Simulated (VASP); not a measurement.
# MgO (P4/mmm) in VASP: relaxation of cell and atoms with PBE

Aim: the relaxation of cell and atoms of MgO with PBE.

Program: VASP 6.6.1. These are calculated values, not measurements. Logs are shortened: lines on timing, memory, paths and dates and some standing lists are left out, and cuts for length are marked.

## 1. The cell of the first run

Symmetry: P4/mmm, No. 123, tetragonal system. The conventional cell has a = 4.657 Å, b = 4.657 Å, c = 3.603 Å, α = 90.00°, β = 90.00°, γ = 90.00°. Mg (site symmetry 4/mmm) has 2 O at 1.80 Å within 2.4 Å. O (site symmetry 4/mmm) has 2 Mg at 1.80 Å within 2.4 Å.

The cell was generated, and may not be a known phase.

## 2. Relaxation of cell and atoms, PBE

INCAR

```
SYSTEM = MgO
ALGO     = Normal         ! electronic algorithm
EDIFF    = 1E-7           ! SCF threshold, eV
EDIFFG   = -0.01          ! ionic threshold
ENCUT    = 840            ! plane-wave cutoff, eV
GGA      = PE             ! functional
GGA_COMPAT= .False.      
IBRION   = 2              ! ionic algorithm
ISIF     = 3              ! what is computed and relaxed
ISMEAR   = 0              ! smearing method
LASPH    = .True.         ! aspherical terms in the spheres
LCHARG   = .False.        ! write CHGCAR
LREAL    = .False.        ! projectors in reciprocal space
LWAVE    = .False.        ! write WAVECAR
NELM     = 120            ! most SCF steps
NELMIN   = 4            
NSW      = 100            ! ionic steps
PREC     = Accurate       ! precision mode
SIGMA    = 0.02           ! smearing width, eV
```

KPOINTS

```
k-points
0
Gamma
  6 6 8
  0 0 0
```

POSCAR

```
MgO
1.0
    4.6567175106      0.0000000000      0.0000000000
    0.0000000000      4.6567175106      0.0000000000
    0.0000000000      0.0000000000      3.6032364820
Mg O
1 1
Direct
    0.5000000000      0.5000000000      0.0000000000
    0.5000000000      0.5000000000      0.5000000000
```

Potentials or basis: VASP PAW PBE potentials, release 64 (Mg_sv, O).

Started as:

```console
cat potpaw_PBE.64/Mg_sv/POTCAR potpaw_PBE.64/O/POTCAR > POTCAR
mpirun -np 1 vasp_std > vasp.out
```

OUTCAR:

```text
SYSTEM = MgO
   EDIFF = 1E-7
   EDIFFG = -0.01
   ENCUT = 840
   GGA = PE
   IBRION = 2
   ISIF = 3
   ISMEAR = 0
   LASPH = .True.
   LREAL = .False.
   NELM = 120
   NELMIN = 4
   NSW = 100
   PREC = Accurate

 ion  position               nearest neighbor table
   1  0.500  0.500  0.000-   2 1.80   2 1.80
   2  0.500  0.500  0.500-   1 1.80   1 1.80

  LATTYP: Found a simple tetragonal cell.
 ALAT       =     4.6567175106
 C/A-ratio  =     0.7737717553

  Lattice vectors:

 A1 = (   4.6567175106,   0.0000000000,   0.0000000000)
 A2 = (   0.0000000000,   4.6567175106,   0.0000000000)
 A3 = (   0.0000000000,   0.0000000000,   3.6032364820)

Analysis of symmetry for initial positions (statically):
=====================================================================
 Subroutine PRICEL returns:
 Original cell was already a primitive cell.

 Routine SETGRP: Setting up the symmetry group for a
 simple tetragonal supercell.

 Subroutine GETGRP returns: Found 16 space group operations
 (whereof 16 operations were pure point group operations)
 out of a pool of 16 trial point group operations.

The static configuration has the point symmetry D_4h.

Analysis of symmetry for dynamics (positions and initial velocities):
=====================================================================
 Subroutine PRICEL returns:
 Original cell was already a primitive cell.

 Routine SETGRP: Setting up the symmetry group for a
 simple tetragonal supercell.

 Subroutine GETGRP returns: Found 16 space group operations
 (whereof 16 operations were pure point group operations)
 out of a pool of 16 trial point group operations.

The dynamic configuration has the point symmetry D_4h.

 Subroutine INISYM returns: Found 16 space group operations
 (whereof 16 operations are pure point group operations),
 and found     1 'primitive' translations

----------------------------------------------------------------------------------------

                                     Primitive cell

  volume of cell :      78.1362

  direct lattice vectors                    reciprocal lattice vectors
     4.656717511  0.000000000  0.000000000     0.214743539  0.000000000  0.000000000
     0.000000000  4.656717511  0.000000000     0.000000000  0.214743539  0.000000000
     0.000000000  0.000000000  3.603236482     0.000000000  0.000000000  0.277528274

  length of vectors
     4.656717511  4.656717511  3.603236482     0.214743539  0.214743539  0.277528274

  position of ions in fractional coordinates (direct lattice)
     0.500000000  0.500000000  0.000000000
     0.500000000  0.500000000  0.500000000

  ion indices of the primitive-cell ions
   primitive index   ion index
                 1           1
                 2           2

----------------------------------------------------------------------------------------

 KPOINTS: k-points

Automatic generation of k-mesh.
 Grid dimensions read from file:
 generate k-points for:    6    6    8

 Generating k-lattice:

  Cartesian coordinates                     Fractional coordinates (reciprocal lattice)
     0.035790590  0.000000000  0.000000000     0.166666667  0.000000000  0.000000000
     0.000000000  0.035790590  0.000000000     0.000000000  0.166666667  0.000000000
     0.000000000  0.000000000  0.034691034     0.000000000  0.000000000  0.125000000

  Length of vectors
     0.035790590  0.035790590  0.034691034

  Shift w.r.t. Gamma in fractional coordinates (k-lattice)
     0.000000000  0.000000000  0.000000000

 Subroutine IBZKPT returns following result:
 ===========================================

 Found     50 irreducible k-points:

 Following reciprocal coordinates:
            Coordinates               Weight
  0.000000  0.000000  0.000000      1.000000
  0.166667  0.000000  0.000000      4.000000
  0.333333  0.000000  0.000000      4.000000
  0.500000  0.000000  0.000000      2.000000
  0.166667  0.166667  0.000000      4.000000
  0.333333  0.166667  0.000000      8.000000
[... 16 lines left out ...]
  0.333333  0.000000  0.250000      8.000000
  0.500000  0.000000  0.250000      4.000000
 [... further k-points ...]
   k-points           NKPTS =     50   k-points in BZ     NKDIM =     50   number of bands    NBANDS=     12
   number of dos      NEDOS =    301   number of ions     NIONS =      2
   total plane-waves  NPLWV =  82944
   dimension x,y,z NGX =    48 NGY =   48 NGZ =   36
   dimension x,y,z NGXF=    96 NGYF=   96 NGZF=   72
   ions per type =               1   1
   NGX,Y,Z   is equivalent  to a cutoff of  17.14, 17.14, 16.61 a.u.
   NGXF,Y,Z  is equivalent  to a cutoff of  34.27, 34.27, 33.22 a.u.
 SYSTEM =  MgO
   PREC   = accura    normal or accurate (medium, high low for compatibility)
   ISTART =      0    job   : 0-new  1-cont  2-samecut
   ICHARG =      2    charge: 1-file 2-atom 10-const
   ISPIN  =      1    spin polarized calculation?
   LNONCOLLINEAR =      F non collinear calculations
   LSORBIT =      F    spin-orbit coupling
   LASPH  =      T    aspherical Exc in radial PAW
   ENCUT  =  840.0 eV  61.74 Ry    7.86 a.u.  11.00 11.00  8.52*2*pi/ulx,y,z
   NELM   =    120;   NELMIN=  4; NELMDL= -5     # of ELM steps
   EDIFF  = 0.1E-06   stopping-criterion for ELM
   LREAL  =      F    real-space projection
   EDIFFG = -.1E-01   stopping-criterion for IOM
   NSW    =    100    number of steps for IOM
   IBRION =      2    ionic relax: 0-MD 1-quasi-New 2-CG
   NFREE  =      1    steps in history (QN), initial steepest desc. (CG)
   ISIF   =      3    stress and relaxation
   ISYM   =      2    0-nonsym 1-usesym 2-fastsym
   POTIM  = 0.5000    time-step for ionic-motion
   TEBEG  =    0.0;   TEEND  =   0.0 temperature during run
   PSTRESS=    0.0 pullay stress
   NELECT =      16.0000    total number of electrons
   NUPDOWN=      -1.0000    fix difference up-down
   EMIN   =  10.00;   EMAX   =-10.00  energy-range for DOS
   EFERMI =   0.00;   METHOD = LEGACY
   ISMEAR =     0;   SIGMA  =   0.02  broadening in eV -4-tet -1-fermi 0-gaus
   EFERMI_NEDOS =   21; number of points for ismear=-14 and -15
   IALGO  =     38    algorithm
   IMIX   =      4    mixing-type and parameters
     AMIX     =   0.40;   BMIX     =  1.00
     AMIX_MAG =   1.60;   BMIX_MAG =  1.00
  volume/ion in A,a.u.               =      39.07       263.64
  Fermi-wavevector in a.u.,A,eV,Ry     =   0.964933  1.823460 12.668335  0.931096
  Thomas-Fermi vector in A             =   2.094607
   LORBIT       =      0    0 simple, 1 ext, 2 COOP (PROOUT), +10 PAW based schemes
   GGA     = PE    functional components
   LHFCALC =     F    Hartree Fock is set to
   AEXX    =    0.0000 exact exchange contribution
   IVDW    =     0    specifies the selected vdW correction
   LEPSILON=     F    determine dielectric tensor
   LRPA    =     F    only Hartree local field effects (RPA)
 conjugate gradient relaxation of ions
 non-spin polarized calculation
 Gauss-broadening in eV      SIGMA  =   0.02
  energy-cutoff  :      840.00
  volume of cell :       78.14
 maximum number of plane-waves:      4354
 NGX is ok and might be reduce to    48

--------------------------------------- Ionic step        1  -------------------------------------------

 number of electron      15.9999998 magnetization

 Free energy of the ion-electron system (eV)
  ---------------------------------------------------
  ext. energy  EPLUGINS =         0.00000000
  ---------------------------------------------------
  free energy    TOTEN  =        -9.26536703 eV

  energy without entropy =       -9.26536703  energy(sigma->0) =       -9.26536703

------------------------ aborting loop because EDIFF is reached ----------------------------------------

  FORCE on cell =-STRESS in cart. coord.  units (eV):
  Direction    XX          YY          ZZ          XY          YZ          ZX
  --------------------------------------------------------------------------------------
  -------------------------------------------------------------------------------------
  Total        0.0547241      0.0547241      0.0930274      0.0000000     -0.0000000      0.0000000
  in kB        1.1221138      1.1221138      1.9075199      0.0000000     -0.0000000      0.0000000
  external PRESSURE =       1.3839158 kB  Pullay stress =       0.0000000 kB
[... 89 lines left out ...]
  FREE ENERGIE OF THE ION-ELECTRON SYSTEM (eV)
  ---------------------------------------------------
  free  energy   TOTEN  =        -9.2654578675 eV

  energy  without entropy=       -9.2654578675  energy(sigma->0) =       -9.26545787

[... ionic steps 4 to 7 ...]

--------------------------------------- Ionic step        8  -------------------------------------------

 number of electron      15.9999990 magnetization

------------------------ aborting loop because EDIFF is reached ----------------------------------------

  FORCE on cell =-STRESS in cart. coord.  units (eV):
  Direction    XX          YY          ZZ          XY          YZ          ZX
  --------------------------------------------------------------------------------------
  -------------------------------------------------------------------------------------
  Total        0.0002289      0.0002289     -0.0393436      0.0000000     -0.0000000      0.0000000
  in kB        0.0044290      0.0044290     -0.7613826      0.0000000     -0.0000000      0.0000000
  external PRESSURE =      -0.2508415 kB  Pullay stress =       0.0000000 kB
[... 57 lines left out ...]
  energy  without entropy=       -9.2664171571  energy(sigma->0) =       -9.26641716

--------------------------------------- Ionic step       10  -------------------------------------------

 number of electron      15.9999990 magnetization

 Free energy of the ion-electron system (eV)
  ---------------------------------------------------
  ext. energy  EPLUGINS =         0.00000000
  ---------------------------------------------------
  free energy    TOTEN  =        -9.26692548 eV

  energy without entropy =       -9.26692548  energy(sigma->0) =       -9.26692548

 E-fermi :  -3.1916     XC(G=0):  -4.8005

 val. band max:       -3.3402801032   @ k =   0.5000   0.0000   0.5000
 cond. band min:      -1.2445984116   @ k =   0.0000   0.0000   0.0000
 fundamental gap:      2.0956816917
 Fermi energy:        -3.1916331435

 k-point     1 :       0.0000    0.0000    0.0000
  band No.  band energies     occupation
      1     -76.5832      2.00000
      2     -43.4451      2.00000
      3     -43.4451      2.00000
      4     -43.1584      2.00000
      5     -18.3409      2.00000
      6      -4.3905      2.00000
      7      -3.5598      2.00000
      8      -3.5598      2.00000
      9      -1.2446      0.00000
     10       4.3507      0.00000
     11       5.3150      0.00000
     12       5.3150      0.00000
[... 331 lines left out ...]
 k-point    24 :       0.5000    0.0000    0.2500
  band No.  band energies     occupation
      1     -76.5831      2.00000
      2     -43.4449      2.00000
      3     -43.4447      2.00000
      4     -43.1651      2.00000
      5     -18.1899      2.00000
      6      -5.0844      2.00000
      7      -3.7437      2.00000
      8      -3.4363      2.00000
      9       1.1430      0.00000
     10       1.6921      0.00000
     11       5.8253      0.00000
     12       6.2976      0.00000

 [... further k-points ...]

------------------------ aborting loop because EDIFF is reached ----------------------------------------

  FORCE on cell =-STRESS in cart. coord.  units (eV):
  Direction    XX          YY          ZZ          XY          YZ          ZX
  --------------------------------------------------------------------------------------
  -------------------------------------------------------------------------------------
  Total        0.0006574      0.0006574     -0.0008104      0.0000000      0.0000000      0.0000000
  in kB        0.0127281      0.0127281     -0.0156900      0.0000000      0.0000000      0.0000000
  external PRESSURE =       0.0032554 kB  Pullay stress =       0.0000000 kB
[... 17 lines left out ...]
  FREE ENERGIE OF THE ION-ELECTRON SYSTEM (eV)
  ---------------------------------------------------
  free  energy   TOTEN  =        -9.2669254834 eV

  energy  without entropy=       -9.2669254834  energy(sigma->0) =       -9.26692548

 reached required accuracy - stopping structural energy minimisation
```

It took 7.8 min on 1 thread of Intel Xeon Platinum 8488C (Sapphire Rapids), shared host; peak memory 0.33 GiB.

What came out:

```yaml
Free_energy: -9.2669 eV
Relaxed_volume: 41.38 Å³/atom
Relaxed_cell: a = 4.790 Å, b = 4.790 Å, c = 3.606 Å, α = 90.00°, β = 90.00°, γ = 90.00°
Space_group_after_relaxing_to_0.1_Å: P4/mmm (No. 123)
Energy_gained_by_relaxing: 0.8 meV/atom
Ionic_steps: 10
Pressure_after_relaxing: 0.0 GPa
Band_gap_on_the_k_mesh: 2.10 eV (least direct gap 2.32 eV)
```

The path:
```
step  energy change (eV)  largest force (eV/Å)  pressure (GPa)  volume (Å³)
   1              0.0000                0.0000            0.14        78.14
   2              0.0000                0.0000           -0.07        78.52
   3             -0.0001                0.0000            0.03        78.33
   4             -0.0003                0.0000            0.03        78.60
   5             -0.0007                0.0000            0.02        79.41
   6             -0.0013                0.0000           -0.01        81.05
   7             -0.0014                0.0000           -0.04        84.37
   8             -0.0016                0.0000           -0.03        82.79
   9             -0.0011                0.0000            0.24        82.43
  10             -0.0016                0.0000            0.00        82.76
```

Final structure:
```cif
data_structure
_symmetry_space_group_name_H-M 'P 1'
_symmetry_Int_Tables_number 1
_cell_length_a 4.7903
_cell_length_b 4.7903
_cell_length_c 3.6064
_cell_angle_alpha 90.000
_cell_angle_beta 90.000
_cell_angle_gamma 90.000
_cell_volume 82.76
loop_
_atom_site_label
_atom_site_type_symbol
_atom_site_fract_x
_atom_site_fract_y
_atom_site_fract_z
_atom_site_occupancy
Mg1 Mg 0.50000 0.50000 0.00000 1
O1 O 0.50000 0.50000 0.50000 1
```
